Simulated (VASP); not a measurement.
Set up this calculation in VASP 6.6.1, as the native input.

* Task: single point
* Functional: r2SCAN
* Potentials or basis: VASP PAW PBE potentials, release 64 (Sn_d, O_h)
* Cutoff: 1100 eV
* k mesh: 12 × 12 × 1
* Occupations: gaussian, width 0.01 eV
* Spin: no spin polarisation
* Dipole correction: yes
* Further INCAR settings: ALGO = Normal; EDIFF = 1e-06; NBANDS = 20

The system is SnO2, a slab with vacuum.

```xyz
3
Lattice="3.1889 0.0000 0.0000 -1.5945 2.7617 0.0000 0.0000 0.0000 28.5337" Properties=species:S:1:pos:R:3 pbc="T T T"
Sn    0.0000    0.0000    9.0000
O     0.0000    1.8411    9.9912
O     1.5945    0.9206    8.0088
```

One way to write it, as run:

POSCAR

```
SnO2
1.0
    3.1889330210      0.0000000000      0.0000000000
   -1.5944665105      2.7616970071      0.0000000000
    0.0000000000      0.0000000000     28.5336526072
Sn O
1 2
Direct
    0.0000000000      0.0000000000      0.3154170314
    0.3333333333      0.6666666667      0.3501534364
    0.6666666667      0.3333333333      0.2806806264
```

INCAR.step1

```
SYSTEM = SnO2
ALGO = Normal
DIPOL = 0.5 0.5 0.315
EDIFF = 1E-5
ENCUT = 1100
GGA = PE
GGA_COMPAT = .FALSE.
IDIPOL = 3
ISMEAR = 0
LASPH = .TRUE.
LCHARG = .FALSE.
LDIPOL = .TRUE.
LREAL = .FALSE.
LWAVE = .TRUE.
NBANDS = 20
NELM = 120
NELMDL = -8
PREC = Accurate
SIGMA = 0.01
```

INCAR.step2

```
SYSTEM = SnO2
ALGO = Normal
DIPOL = 0.5 0.5 0.315
EDIFF = 1E-6
ENCUT = 1100
GGA_COMPAT = .FALSE.
IDIPOL = 3
ISIF = 2
ISMEAR = 0
ISTART = 1
LASPH = .TRUE.
LCHARG = .TRUE.
LDIPOL = .TRUE.
LELF = .TRUE.
LMIXTAU = .TRUE.
LREAL = .FALSE.
LVACPOTAV = .TRUE.
LVHAR = .TRUE.
LWAVE = .FALSE.
METAGGA = R2SCAN
NBANDS = 20
NELM = 120
PREC = Accurate
SIGMA = 0.01
```

KPOINTS

```
k-points
0
G
  12 12 1
  0 0 0
```

Potentials or basis: VASP PAW PBE potentials, release 64 (Sn_d, O_h).

Run with:

```console
$ cat potpaw_PBE.64/Sn_d/POTCAR potpaw_PBE.64/O_h/POTCAR > POTCAR
$ cp INCAR.step1 INCAR
$ mpirun -np 1 vasp_std > vasp.out
$ cp INCAR.step2 INCAR
$ mpirun -np 1 vasp_std > vasp.out
```

Results of the run:

The largest force is 0.097 eV/Å and the band gap on the k mesh is 3.46 eV (least direct gap 4.10 eV).

Caveat: the PAW data sets were made with another functional, which shifts forces and pressure a little; spin-orbit coupling is left out, which moves the levels of the heavy elements.

It took 47 min on 1 thread of Intel(R) Xeon(R) Platinum 8488C (Sapphire Rapids), with other jobs on the host, peak memory 1.1 GiB.
